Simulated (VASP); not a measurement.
# NbN (I4/mmm) in VASP: notebook, part 2 of 3

VASP 6.6.1. The steps go on from the part before.

**3. Electric field gradients, LDA (equal xx and yy strain of -3 %)**

Contents of INCAR:

```
PREC = Accurate
ENCUT = 520
EDIFF = 1E-8
ISMEAR = -1
SIGMA = 0.08
LREAL = False
LASPH = True
NELM = 120
ALGO = Normal
ISIF = 2
LWAVE = False
LCHARG = False
LEFG = True
NBANDS = 16
GGA_COMPAT = False
```

Contents of KPOINTS:

```
regular mesh
0
Gamma
  13 13 13
```

Contents of POSCAR:

```
NbN
1.0
    0.0000000000      2.1286650000      2.1945000000
    2.1286650000      0.0000000000      2.1945000000
    2.1286650000      2.1286650000      0.0000000000
Nb N
1 1
Direct
    0.5000000000      0.5000000000      0.5000000000
    0.0000000000      0.0000000000      0.0000000000
```

Potentials or basis: VASP PAW LDA potentials, release 64 (Nb_sv, N).

The run is started by

```console
> cat potpaw_LDA.64/Nb_sv/POTCAR potpaw_LDA.64/N/POTCAR > POTCAR
> mpirun -np 1 vasp_std > vasp.out
```

OUTCAR:

```text
PREC = Accurate
   ENCUT = 520
   EDIFF = 1E-8
   ISMEAR = -1
   LREAL = False
   LASPH = True
   NELM = 120
   ISIF = 2

 ion  position               nearest neighbor table
   1  0.500  0.500  0.500-   2 2.13   2 2.13   2 2.13   2 2.13   2 2.19   2 2.19
   2  0.000  0.000  0.000-   1 2.13   1 2.13   1 2.13   1 2.13   1 2.19   1 2.19

  LATTYP: Found a body centered tetragonal cell.
 ALAT       =     3.0103869127
 C/A-ratio  =     1.4579521262

  Lattice vectors:

 A1 = (  -2.1286650000,   0.0000000000,   2.1945000000)
 A2 = (   2.1286650000,   0.0000000000,   2.1945000000)
 A3 = (   0.0000000000,   2.1286650000,  -2.1945000000)

Analysis of symmetry for initial positions (statically):
=====================================================================
 Subroutine PRICEL returns:
 Original cell was already a primitive cell.

 Routine SETGRP: Setting up the symmetry group for a
 body centered tetragonal supercell.

 Subroutine GETGRP returns: Found 16 space group operations
 (whereof 16 operations were pure point group operations)
 out of a pool of 16 trial point group operations.

The static configuration has the point symmetry D_4h.

Analysis of symmetry for dynamics (positions and initial velocities):
=====================================================================
 Subroutine PRICEL returns:
 Original cell was already a primitive cell.

 Routine SETGRP: Setting up the symmetry group for a
 body centered tetragonal supercell.

 Subroutine GETGRP returns: Found 16 space group operations
 (whereof 16 operations were pure point group operations)
 out of a pool of 16 trial point group operations.

The dynamic configuration has the point symmetry D_4h.

 Subroutine INISYM returns: Found 16 space group operations
 (whereof 16 operations are pure point group operations),
 and found     1 'primitive' translations

----------------------------------------------------------------------------------------

                                     Primitive cell

  volume of cell :      19.8875

  direct lattice vectors                    reciprocal lattice vectors
     0.000000000  2.128665000  2.194500000    -0.234889003  0.234889003  0.227842333
     2.128665000  0.000000000  2.194500000     0.234889003 -0.234889003  0.227842333
     2.128665000  2.128665000  0.000000000     0.234889003  0.234889003 -0.227842333

  length of vectors
     3.057293727  3.057293727  3.010386913     0.402812384  0.402812384  0.402812384

  position of ions in fractional coordinates (direct lattice)
     0.500000000  0.500000000  0.500000000
     0.000000000  0.000000000  0.000000000

  ion indices of the primitive-cell ions
   primitive index   ion index
                 1           1
                 2           2

----------------------------------------------------------------------------------------

 KPOINTS: regular mesh

Automatic generation of k-mesh.
 Grid dimensions read from file:
 generate k-points for:   13   13   13
[... 71 lines left out ...]
   ISYM   =      2    0-nonsym 1-usesym 2-fastsym
   POTIM  = 0.5000    time-step for ionic-motion
   TEBEG  =    0.0;   TEEND  =   0.0 temperature during run
   PSTRESS=    0.0 pullay stress
   NELECT =      18.0000    total number of electrons
   NUPDOWN=      -1.0000    fix difference up-down
   EMIN   =  10.00;   EMAX   =-10.00  energy-range for DOS
   EFERMI =   0.00;   METHOD = LEGACY
   ISMEAR =    -1;   SIGMA  =   0.08  broadening in eV -4-tet -1-fermi 0-gaus
   EFERMI_NEDOS =   21; number of points for ismear=-14 and -15
   IALGO  =     38    algorithm
   IMIX   =      4    mixing-type and parameters
     AMIX     =   0.40;   BMIX     =  1.00
     AMIX_MAG =   1.60;   BMIX_MAG =  1.00
  volume/ion in A,a.u.               =       9.94        67.10
  Fermi-wavevector in a.u.,A,eV,Ry     =   1.583576  2.992525 34.119508  2.507713
  Thomas-Fermi vector in A             =   2.683326
   LORBIT       =      0    0 simple, 1 ext, 2 COOP (PROOUT), +10 PAW based schemes
   GGA     = CA    functional components
   LHFCALC =     F    Hartree Fock is set to
   AEXX    =    0.0000 exact exchange contribution
   IVDW    =     0    specifies the selected vdW correction
   LEPSILON=     F    determine dielectric tensor
   LRPA    =     F    only Hartree local field effects (RPA)
 non-spin polarized calculation
  energy-cutoff  :      520.00
  volume of cell :       19.89
 maximum number of plane-waves:       548
   NGX = 11   NGY = 11   NGZ = 11

 number of electron      17.9999999 magnetization

 Free energy of the ion-electron system (eV)
  ---------------------------------------------------
  ext. energy  EPLUGINS =         0.00000000
  ---------------------------------------------------
  free energy    TOTEN  =       -22.79223420 eV

  energy without entropy =      -22.77408143  energy(sigma->0) =      -22.78315782

 E-fermi :  14.8517     XC(G=0): -13.9900

 val. band max:       14.8464152857   @ k =   0.3077   0.1538   0.0769
 cond. band min:      14.8551179973   @ k =  -0.3077   0.2308   0.4615
 fundamental gap:      0.0087027116
 Fermi energy:        14.8516544300

 k-point     1 :       0.0000    0.0000    0.0000
  band No.  band energies     occupation
      1     -41.1923      2.00000
      2     -16.9354      2.00000
      3     -16.9354      2.00000
      4     -16.9296      2.00000
      5      -2.9582      2.00000
      6      11.2243      2.00000
[... 433 lines left out ...]
      3     -17.2141      2.00000
      4     -17.0956      2.00000
      5      -0.7403      2.00000
      6       6.1991      2.00000
[... 8 lines left out ...]
     15      27.5954      0.00000
     16      28.8772      0.00000

 [... further k-points ...]

------------------------ aborting loop because EDIFF is reached ----------------------------------------

  FORCE on cell =-STRESS in cart. coord.  units (eV):
  Direction    XX          YY          ZZ          XY          YZ          ZX
  --------------------------------------------------------------------------------------
  -------------------------------------------------------------------------------------
  Total        2.8429903      2.8429903      0.0310749      0.0000000     -0.0000000      0.0000000
  in kB      229.0370473    229.0370473      2.5034528      0.0000000     -0.0000000      0.0000000
  external PRESSURE =     153.5258491 kB  Pullay stress =       0.0000000 kB

 VOLUME and BASIS-vectors are now :
 -----------------------------------------------------------------------------
  energy-cutoff  :      520.00
  volume of cell :       19.89
      direct lattice vectors                 reciprocal lattice vectors
     0.000000000  2.128665000  2.194500000    -0.234889003  0.234889003  0.227842333
     2.128665000  0.000000000  2.194500000     0.234889003 -0.234889003  0.227842333
     2.128665000  2.128665000  0.000000000     0.234889003  0.234889003 -0.227842333

 POSITION                                       TOTAL-FORCE (eV/Angst)
 -----------------------------------------------------------------------------------
      2.12866      2.12866      2.19450        -0.000000      0.000000      0.000000
      0.00000      0.00000      0.00000         0.000000     -0.000000     -0.000000
 -----------------------------------------------------------------------------------
    total drift:                                0.000000     -0.000000      0.000000

  FREE ENERGIE OF THE ION-ELECTRON SYSTEM (eV)
  ---------------------------------------------------
  free  energy   TOTEN  =       -22.7922342035 eV

  energy  without entropy=      -22.7740814335  energy(sigma->0) =      -22.78315782

 Electric field gradients (V/A^2)
---------------------------------------------------------------------
 ion       V_xx      V_yy      V_zz      V_xy      V_xz      V_yz
---------------------------------------------------------------------
   1     -31.280   -31.280    62.559     0.000     0.000     0.000
   2      -5.822    -5.822    11.643    -0.000    -0.000    -0.000
---------------------------------------------------------------------

 Electric field gradients after diagonalization (V/A^2)
 (convention: |V_zz| > |V_xx| > |V_yy|)
----------------------------------------------------------------------
 ion       V_xx      V_yy      V_zz     asymmetry (V_yy - V_xx)/ V_zz
----------------------------------------------------------------------
   1     -31.280   -31.279    62.559       0.000
   2      -5.822    -5.821    11.643       0.000
----------------------------------------------------------------------

           NMR quadrupolar parameters

 Cq : quadrupolar parameter    Cq=e*Q*V_zz/h
 eta: asymmetry parameters     (V_yy - V_xx)/ V_zz
 Q  : nuclear electric quadrupole moment in mb (millibarn)
----------------------------------------------------------------------
 ion       Cq(MHz)       eta       Q (mb)
----------------------------------------------------------------------
   1       0.151       0.000       1.000
   2       0.028       0.000       1.000
----------------------------------------------------------------------
```

OSZICAR:

```text
N       E                     dE             d eps       ncg     rms          rms(c)
DAV:   1     0.155278938399E+03    0.15528E+03   -0.10117E+04  6296   0.121E+03
DAV:   2    -0.166645664295E+02   -0.17194E+03   -0.16444E+03  7592   0.417E+02
DAV:   3    -0.261064903589E+02   -0.94419E+01   -0.93055E+01 11616   0.814E+01
DAV:   4    -0.262265398221E+02   -0.12005E+00   -0.11978E+00  7256   0.767E+00
DAV:   5    -0.262292787784E+02   -0.27390E-02   -0.27388E-02  9432   0.130E+00    0.136E+01
DAV:   6    -0.229621189950E+02    0.32672E+01   -0.89150E+00  9736   0.326E+01    0.493E+00
DAV:   7    -0.228170459265E+02    0.14507E+00   -0.53482E-01  8496   0.740E+00    0.306E+00
DAV:   8    -0.227967051192E+02    0.20341E-01   -0.14708E-01  9728   0.368E+00    0.998E-01
DAV:   9    -0.227923189364E+02    0.43862E-02   -0.19094E-02  8816   0.153E+00    0.412E-01
DAV:  10    -0.227922758782E+02    0.43058E-04   -0.14216E-03  7272   0.431E-01    0.930E-02
DAV:  11    -0.227922347339E+02    0.41144E-04   -0.12594E-04  8464   0.102E-01    0.338E-02
DAV:  12    -0.227922341852E+02    0.54877E-06   -0.74984E-06  8928   0.264E-02    0.885E-03
DAV:  13    -0.227922341621E+02    0.23031E-07   -0.78967E-07  9168   0.108E-02    0.249E-03
DAV:  14    -0.227922342044E+02   -0.42257E-07   -0.93950E-08  7792   0.355E-03    0.456E-04
DAV:  15    -0.227922342035E+02    0.88880E-09   -0.43875E-09  6184   0.120E-03
   1 F= -.22792234E+02 E0= -.22783158E+02  d E =-.181528E-01
```

Run time: 87 s. Hardware: 1 thread of Intel Xeon 8259CL, shared host; peak memory 0.17 GiB.

Results:

```
Free energy                             : -22.7922 eV
Pressure                                : 15.4 GPa
Band gap on the k mesh                  : zero (bands 9 and 10 overlap by 3.57 eV)
Largest electric field gradient by atom : Nb +62.6; N +11.6 V/Å²
```

Levels at points of the mesh, in eV from the Fermi level:
| k point | band 6 | band 7 | band 8 | band 9 | band 10 | band 11 | band 12 | band 13 |
| --- | --- | --- | --- | --- | --- | --- | --- | --- |
| (0.00, 0.00, 0.00) | -3.63 | -3.45 | -3.45 | -2.45 | -2.07 | -2.07 | -0.45 | 0.02 |

Electric field gradients, principal values (V/Å²):
```csv
atom,least,middle,greatest (by size)
1 Nb,-31.279,-31.280,62.559
2 N,-5.821,-5.822,11.643
```

Caveat: the cell differs from its parent crystal (equal xx and yy strain of -3 %); the cell stands under pressure; without QUAD_EFG the Cq values of the log hold for a quadrupole moment of 1 mb, not for the nuclei.

**4. Electric field gradients, LDA (zz strain of -2 %)**

Contents of INCAR:

```
  ALGO = Normal
  EDIFF = 1E-8
  ENCUT = 520
  GGA = CA
  GGA_COMPAT = F
  ISIF = 2
  ISMEAR = -1
  LASPH = T
  LCHARG = F
  LEFG = T
  LREAL = F
  LWAVE = F
  NBANDS = 16
  NELM = 120
  PREC = Accurate
  SIGMA = 0.08
```

Contents of KPOINTS:

```
k-points
0
Gamma
  13 13 13
```

Contents of POSCAR:

```
NbN
1.0
    0.0000000000      2.1945000000      2.1506100000
    2.1945000000      0.0000000000      2.1506100000
    2.1945000000      2.1945000000      0.0000000000
Nb N
1 1
Direct
    0.5000000000      0.5000000000      0.5000000000
    0.0000000000      0.0000000000      0.0000000000
```

Potentials or basis: VASP PAW LDA potentials, release 64 (Nb_sv, N).

The run is started by

```console
> cat potpaw_LDA.64/Nb_sv/POTCAR potpaw_LDA.64/N/POTCAR > POTCAR
> mpirun -np 1 vasp_std > vasp.out
```

OUTCAR:

```text
EDIFF = 1E-8
   ENCUT = 520
   GGA = CA
   ISIF = 2
   ISMEAR = -1
   LASPH = T
   LREAL = F
   NELM = 120
   PREC = Accurate

 ion  position               nearest neighbor table
   1  0.500  0.500  0.500-   2 2.15   2 2.15   2 2.19   2 2.19   2 2.19   2 2.19
   2  0.000  0.000  0.000-   1 2.15   1 2.15   1 2.19   1 2.19   1 2.19   1 2.19

  LATTYP: Found a body centered tetragonal cell.
 ALAT       =     3.1034916626
 C/A-ratio  =     1.3859292911

  Lattice vectors:
[... 668 lines left out ...]

  FREE ENERGIE OF THE ION-ELECTRON SYSTEM (eV)
  ---------------------------------------------------
  free  energy   TOTEN  =       -22.8445268016 eV

  energy  without entropy=      -22.8266579930  energy(sigma->0) =      -22.83559240

 Electric field gradients (V/A^2)
---------------------------------------------------------------------
 ion       V_xx      V_yy      V_zz      V_xy      V_xz      V_yz
---------------------------------------------------------------------
   1      20.445    20.445   -40.889     0.000     0.000     0.000
   2       3.791     3.791    -7.583    -0.000    -0.001    -0.001
---------------------------------------------------------------------

 Electric field gradients after diagonalization (V/A^2)
 (convention: |V_zz| > |V_xx| > |V_yy|)
----------------------------------------------------------------------
 ion       V_xx      V_yy      V_zz     asymmetry (V_yy - V_xx)/ V_zz
----------------------------------------------------------------------
   1      20.445    20.444   -40.889       0.000
   2       3.792     3.791    -7.583       0.000
----------------------------------------------------------------------

           NMR quadrupolar parameters

 Cq : quadrupolar parameter    Cq=e*Q*V_zz/h
 eta: asymmetry parameters     (V_yy - V_xx)/ V_zz
 Q  : nuclear electric quadrupole moment in mb (millibarn)
----------------------------------------------------------------------
 ion       Cq(MHz)       eta       Q (mb)
----------------------------------------------------------------------
   1      -0.099       0.000       1.000
   2      -0.018       0.000       1.000
----------------------------------------------------------------------
```

stdout:

```text
POSCAR found type information on POSCAR NbN
 POSCAR found :  2 types and       2 ions
 scaLAPACK will be used
 LDA part: xc-table for (Slater(with rela. corr.)+CA(PZ))
 , standard interpolation
 POSCAR, INCAR and KPOINTS ok, starting setup
 FFT: planning ... GRIDC
 FFT: planning ... GRID_SOFT
 FFT: planning ... GRID
 WAVECAR not read
 entering main loop
ion   1

ion   2
```

Run time: 82 s. Hardware: 1 thread of Intel Xeon 8259CL, shared host; peak memory 0.18 GiB.

Results:

| Property | Result |
| --- | --- |
| Free energy | -22.8445 eV |
| Pressure | -0.6 GPa |
| Band gap on the k mesh | zero (bands 9 and 10 overlap by 3.58 eV) |
| Largest electric field gradient by atom | Nb -40.9; N -7.6 V/Å² |

Electric field gradients, principal values (V/Å²):
```
atom   least  middle  greatest (by size)
1 Nb  20.444  20.445             -40.889
 2 N   3.791   3.792              -7.583
```

Caveat: the cell differs from its parent crystal (zz strain of -2 %); without QUAD_EFG the Cq values of the log hold for a quadrupole moment of 1 mb, not for the nuclei.

(Part 2 of 3 ends here.)
